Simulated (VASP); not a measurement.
# ScMo3 (P6_3/mmc) in VASP: single point with PBE

Aim: the single point of ScMo3 with PBE.

Everything below comes from runs of VASP 6.6.1. Logs are shortened: lines on timing, memory, paths and dates and some standing lists are left out, and cuts for length are marked.

### Step 1. The cell of the first run

Symmetry: P6_3/mmc, No. 194, hexagonal system. The conventional cell has a = 4.596 Å, b = 4.596 Å, c = 8.030 Å, α = 90.00°, β = 90.00°, γ = 120.00°. Within 3.5 Å of Sc (site symmetry -6m2) lie 11 Mo at 2.65 to 2.97 Å. Mo (site symmetry -6m2) has 3 Sc at 2.65 Å and 6 Mo at 2.97 Å within 3.5 Å. Mo (site symmetry 3m) has 4 Sc at 2.68 to 2.97 Å and 7 Mo at 2.68 to 2.97 Å within 3.5 Å.

### Step 2. Single point, PBE

The input, INCAR:

```
SYSTEM = ScMo3
PREC = Accurate
ENCUT = 500
EDIFF = 1E-6
ISMEAR = 0
SIGMA = 0.1
LREAL = .False.
LASPH = .True.
NELM = 120
ALGO = Normal
ISIF = 2
LWAVE = .False.
LCHARG = .False.
GGA = PE
NBANDS = 63
GGA_COMPAT = .False.
```

The input, KPOINTS:

```
regular mesh
0
Gamma
  6 6 2
  0 0 0
```

The input, POSCAR:

```
ScMo3
1.0
    4.5964959163      0.0000000000      0.0000000000
   -2.2982479581      3.9806822319      0.0000000000
    0.0000000000      0.0000000000      8.0301918630
Sc Mo
2 6
Direct
    0.3333333333      0.6666666667      0.2500000000
    0.6666666667      0.3333333333      0.7500000000
    0.0000000000      0.0000000000      0.2500000000
    0.0000000000      0.0000000000      0.7500000000
    0.3333333333      0.6666666667      0.5833000000
    0.6666666667      0.3333333333      0.0833000000
    0.3333333333      0.6666666667      0.9167000000
    0.6666666667      0.3333333333      0.4167000000
```

Potentials or basis: VASP PAW PBE potentials, release 64 (Sc_sv, Mo_sv).

On the command line:

```console
$ cat potpaw_PBE.64/Sc_sv/POTCAR potpaw_PBE.64/Mo_sv/POTCAR > POTCAR
$ mpirun -np 1 vasp_std > vasp.out
```

OUTCAR:

```text
SYSTEM = ScMo3
   PREC = Accurate
   ENCUT = 500
   EDIFF = 1E-6
   ISMEAR = 0
   LREAL = .False.
   LASPH = .True.
   NELM = 120
   ISIF = 2
   GGA = PE

 ion  position               nearest neighbor table
   1  0.333  0.667  0.250-   3 2.65   3 2.65   3 2.65   7 2.68   5 2.68   6 2.97   8 2.97   6 2.97
                             8 2.97   8 2.97   6 2.97
   2  0.667  0.333  0.750-   4 2.65   4 2.65   4 2.65   8 2.68   6 2.68   7 2.97   5 2.97   7 2.97
                             5 2.97   5 2.97   7 2.97
   3  0.000  0.000  0.250-   1 2.65   1 2.65   1 2.65   8 2.97   6 2.97   8 2.97   6 2.97   8 2.97
                             6 2.97
   4  0.000  0.000  0.750-   2 2.65   2 2.65   2 2.65   7 2.97   5 2.97   5 2.97   7 2.97   5 2.97
                             7 2.97
   5  0.333  0.667  0.583-   1 2.68   7 2.68   8 2.97   8 2.97   8 2.97   4 2.97   2 2.97   2 2.97
                             4 2.97   4 2.97   2 2.97
   6  0.667  0.333  0.083-   2 2.68   8 2.68   7 2.97   7 2.97   7 2.97   3 2.97   1 2.97   1 2.97
                             3 2.97   3 2.97   1 2.97
   7  0.333  0.667  0.917-   1 2.68   5 2.68   6 2.97   6 2.97   6 2.97   4 2.97   2 2.97   2 2.97
                             4 2.97   4 2.97   2 2.97
   8  0.667  0.333  0.417-   2 2.68   6 2.68   5 2.97   5 2.97   5 2.97   3 2.97   1 2.97   1 2.97
                             3 2.97   3 2.97   1 2.97

  LATTYP: Found a hexagonal cell.
 ALAT       =     4.5964959163
 C/A-ratio  =     1.7470246921

  Lattice vectors:

 A1 = (   4.5964959163,   0.0000000000,   0.0000000000)
 A2 = (  -2.2982479581,   3.9806822319,   0.0000000000)
 A3 = (   0.0000000000,   0.0000000000,   8.0301918630)

Analysis of symmetry for initial positions (statically):
=====================================================================
 Subroutine PRICEL returns:
 Original cell was already a primitive cell.

 Routine SETGRP: Setting up the symmetry group for a
 hexagonal supercell.

 Subroutine GETGRP returns: Found 24 space group operations
 (whereof 12 operations were pure point group operations)
 out of a pool of 24 trial point group operations.

The static configuration has the point symmetry D_3d.
 The point group associated with its full space group is D_6h.

Analysis of symmetry for dynamics (positions and initial velocities):
=====================================================================
 Subroutine PRICEL returns:
 Original cell was already a primitive cell.

 Routine SETGRP: Setting up the symmetry group for a
 hexagonal supercell.

 Subroutine GETGRP returns: Found 24 space group operations
 (whereof 12 operations were pure point group operations)
 out of a pool of 24 trial point group operations.

The dynamic configuration has the point symmetry D_3d.
 The point group associated with its full space group is D_6h.

 Subroutine INISYM returns: Found 24 space group operations
 (whereof 12 operations are pure point group operations),
 and found     1 'primitive' translations

----------------------------------------------------------------------------------------

                                     Primitive cell

  volume of cell :     146.9299

  direct lattice vectors                    reciprocal lattice vectors
     4.596495916  0.000000000  0.000000000     0.217557030  0.125606610  0.000000000
    -2.298247958  3.980682232  0.000000000     0.000000000  0.251213220  0.000000000
     0.000000000  0.000000000  8.030191863     0.000000000  0.000000000  0.124530026

  length of vectors
     4.596495916  4.596495916  8.030191863     0.251213220  0.251213220  0.124530026

  position of ions in fractional coordinates (direct lattice)
     0.333333333  0.666666667  0.250000000
     0.666666667  0.333333333  0.750000000
     0.000000000  0.000000000  0.250000000
     0.000000000  0.000000000  0.750000000
     0.333333333  0.666666667  0.583300000
     0.666666667  0.333333333  0.083300000
     0.333333333  0.666666667  0.916700000
     0.666666667  0.333333333  0.416700000

  ion indices of the primitive-cell ions
   primitive index   ion index
                 1           1
                 2           2
                 3           3
                 4           4
                 5           5
                 6           6
                 7           7
                 8           8

----------------------------------------------------------------------------------------

 KPOINTS: regular mesh

Automatic generation of k-mesh.
 Grid dimensions read from file:
 generate k-points for:    6    6    2

 Generating k-lattice:

  Cartesian coordinates                     Fractional coordinates (reciprocal lattice)
     0.036259505  0.020934435  0.000000000     0.166666667  0.000000000  0.000000000
     0.000000000  0.041868870  0.000000000     0.000000000  0.166666667  0.000000000
     0.000000000  0.000000000  0.062265013     0.000000000  0.000000000  0.500000000

  Length of vectors
     0.041868870  0.041868870  0.062265013

  Shift w.r.t. Gamma in fractional coordinates (k-lattice)
     0.000000000  0.000000000  0.000000000

 Subroutine IBZKPT returns following result:
 ===========================================

 Found     14 irreducible k-points:

 Following reciprocal coordinates:
            Coordinates               Weight
  0.000000  0.000000  0.000000      1.000000
  0.166667 -0.000000  0.000000      6.000000
  0.333333 -0.000000  0.000000      6.000000
  0.500000 -0.000000  0.000000      3.000000
  0.166667  0.166667  0.000000      6.000000
  0.333333  0.166667  0.000000     12.000000
  0.333333  0.333333  0.000000      2.000000
  0.000000  0.000000  0.500000      1.000000
  0.166667 -0.000000  0.500000      6.000000
  0.333333 -0.000000  0.500000      6.000000
  0.500000 -0.000000  0.500000      3.000000
  0.166667  0.166667  0.500000      6.000000
  0.333333  0.166667  0.500000     12.000000
  0.333333  0.333333  0.500000      2.000000
   k-points           NKPTS =     14   k-points in BZ     NKDIM =     14   number of bands    NBANDS=     63
   number of dos      NEDOS =    301   number of ions     NIONS =      8
   total plane-waves  NPLWV =  77760
   dimension x,y,z NGX =    36 NGY =   36 NGZ =   60
   dimension x,y,z NGXF=    72 NGYF=   72 NGZF=  120
   ions per type =               2   6
   NGX,Y,Z   is equivalent  to a cutoff of  13.02, 13.02, 12.42 a.u.
   NGXF,Y,Z  is equivalent  to a cutoff of  26.04, 26.04, 24.84 a.u.
 SYSTEM =  ScMo3
   PREC   = accura    normal or accurate (medium, high low for compatibility)
   ISTART =      0    job   : 0-new  1-cont  2-samecut
   ICHARG =      2    charge: 1-file 2-atom 10-const
   ISPIN  =      1    spin polarized calculation?
   LNONCOLLINEAR =      F non collinear calculations
   LSORBIT =      F    spin-orbit coupling
   LASPH  =      T    aspherical Exc in radial PAW
   ENCUT  =  500.0 eV  36.75 Ry    6.06 a.u.   8.38  8.38 14.64*2*pi/ulx,y,z
   NELM   =    120;   NELMIN=  2; NELMDL= -5     # of ELM steps
   EDIFF  = 0.1E-05   stopping-criterion for ELM
   LREAL  =      F    real-space projection
   EDIFFG = 0.1E-04   stopping-criterion for IOM
   NSW    =      0    number of steps for IOM
   IBRION =     -1    ionic relax: 0-MD 1-quasi-New 2-CG
   NFREE  =      0    steps in history (QN), initial steepest desc. (CG)
   ISIF   =      2    stress and relaxation
   ISYM   =      2    0-nonsym 1-usesym 2-fastsym
   POTIM  = 0.5000    time-step for ionic-motion
   TEBEG  =    0.0;   TEEND  =   0.0 temperature during run
   PSTRESS=    0.0 pullay stress
   NELECT =     106.0000    total number of electrons
   NUPDOWN=      -1.0000    fix difference up-down
   EMIN   =  10.00;   EMAX   =-10.00  energy-range for DOS
   EFERMI =   0.00;   METHOD = LEGACY
   ISMEAR =     0;   SIGMA  =   0.10  broadening in eV -4-tet -1-fermi 0-gaus
   EFERMI_NEDOS =   21; number of points for ismear=-14 and -15
   IALGO  =     38    algorithm
   IMIX   =      4    mixing-type and parameters
     AMIX     =   0.40;   BMIX     =  1.00
     AMIX_MAG =   1.60;   BMIX_MAG =  1.00
  volume/ion in A,a.u.               =      18.37       123.94
  Fermi-wavevector in a.u.,A,eV,Ry     =   1.468273  2.774633 29.331770  2.155824
  Thomas-Fermi vector in A             =   2.583790
   LORBIT       =      0    0 simple, 1 ext, 2 COOP (PROOUT), +10 PAW based schemes
   GGA     = PE    functional components
   LHFCALC =     F    Hartree Fock is set to
   AEXX    =    0.0000 exact exchange contribution
   IVDW    =     0    specifies the selected vdW correction
   LEPSILON=     F    determine dielectric tensor
   LRPA    =     F    only Hartree local field effects (RPA)
 non-spin polarized calculation
 Gauss-broadening in eV      SIGMA  =   0.10
  energy-cutoff  :      500.00
  volume of cell :      146.93
 maximum number of plane-waves:      3755
 NGX is ok and might be reduce to    36
   NGX = 17   NGY = 17   NGZ = 29

 number of electron     106.0000011 magnetization

 Free energy of the ion-electron system (eV)
  ---------------------------------------------------
  ext. energy  EPLUGINS =         0.00000000
  ---------------------------------------------------
  free energy    TOTEN  =       -71.58486657 eV

  energy without entropy =      -71.53765212  energy(sigma->0) =      -71.56125934

 E-fermi :   8.7148     XC(G=0): -12.0786

 val. band max:        8.6819624646   @ k =   0.3333   0.1667   0.0000
 cond. band min:       8.7317952588   @ k =   0.1667  -0.0000   0.0000
 fundamental gap:      0.0498327942
 Fermi energy:         8.7147507259

 k-point     1 :       0.0000    0.0000    0.0000
  band No.  band energies     occupation
      1     -52.1344      2.00000
      2     -52.1208      2.00000
      3     -52.0305      2.00000
      4     -51.9886      2.00000
      5     -51.9821      2.00000
      6     -51.9269      2.00000
[... 55 lines left out ...]
     62      10.6337      0.00000
     63      11.1461      0.00000

 k-point     2 :       0.1667   -0.0000    0.0000
  band No.  band energies     occupation
      1     -52.1288      2.00000
      2     -52.1181      2.00000
      3     -52.0323      2.00000
      4     -51.9883      2.00000
      5     -51.9850      2.00000
      6     -51.9306      2.00000
[... 847 lines left out ...]
     62       9.9544      0.00000
     63      10.2635      0.00000

------------------------ aborting loop because EDIFF is reached ----------------------------------------

  FORCE on cell =-STRESS in cart. coord.  units (eV):
  Direction    XX          YY          ZZ          XY          YZ          ZX
  --------------------------------------------------------------------------------------
  -------------------------------------------------------------------------------------
  Total       -1.8236009     -1.8236009    -10.8422820     -0.0000000     -0.0000000      0.0000000
  in kB      -19.8852045    -19.8852045   -118.2281703     -0.0000000     -0.0000000      0.0000000
  external PRESSURE =     -52.6661931 kB  Pullay stress =       0.0000000 kB

 VOLUME and BASIS-vectors are now :
 -----------------------------------------------------------------------------
  energy-cutoff  :      500.00
  volume of cell :      146.93
      direct lattice vectors                 reciprocal lattice vectors
     4.596495916  0.000000000  0.000000000     0.217557030  0.125606610  0.000000000
    -2.298247958  3.980682232  0.000000000     0.000000000  0.251213220  0.000000000
     0.000000000  0.000000000  8.030191863     0.000000000  0.000000000  0.124530026

 POSITION                                       TOTAL-FORCE (eV/Angst)
 -----------------------------------------------------------------------------------
     -0.00000      2.65379      2.00755         0.000000      0.000000      0.000000
      2.29825      1.32689      6.02264        -0.000000      0.000000      0.000000
      0.00000      0.00000      2.00755         0.000000     -0.000000      0.000000
      0.00000      0.00000      6.02264        -0.000000      0.000000      0.000000
     -0.00000      2.65379      4.68401         0.000000     -0.000000      0.291888
      2.29825      1.32689      0.66891         0.000000     -0.000000      0.291888
     -0.00000      2.65379      7.36128        -0.000000     -0.000000     -0.291888
      2.29825      1.32689      3.34618        -0.000000      0.000000     -0.291888
 -----------------------------------------------------------------------------------
    total drift:                               -0.000000      0.000000      0.000000

  FREE ENERGIE OF THE ION-ELECTRON SYSTEM (eV)
  ---------------------------------------------------
  free  energy   TOTEN  =       -71.5848665651 eV

  energy  without entropy=      -71.5376521198  energy(sigma->0) =      -71.56125934
```

It took 2.6 min on 1 thread of Intel Xeon 8481C, shared host; peak memory 0.31 GiB.

What came out:

| Property | Result |
| --- | --- |
| Free energy | -71.5849 eV |
| Pressure | -5.3 GPa |
| Largest force | 0.292 eV/Å |
| Band gap on the k mesh | zero (bands 53 and 54 overlap by 1.04 eV) |

Forces in eV/Å, atoms in the order of the input:
```
Sc   0.000  0.000  0.000
Sc   0.000  0.000  0.000
Mo   0.000  0.000  0.000
Mo   0.000  0.000  0.000
Mo   0.000  0.000  0.292
Mo   0.000  0.000  0.292
Mo   0.000  0.000 -0.292
Mo   0.000  0.000 -0.292
```

Caveat: the k points lie up to 0.39 Å⁻¹ apart, too coarse for converged energies and pressures of a metal.

The gap in the log of VASP goes by the Fermi energy; the results here count the filled bands.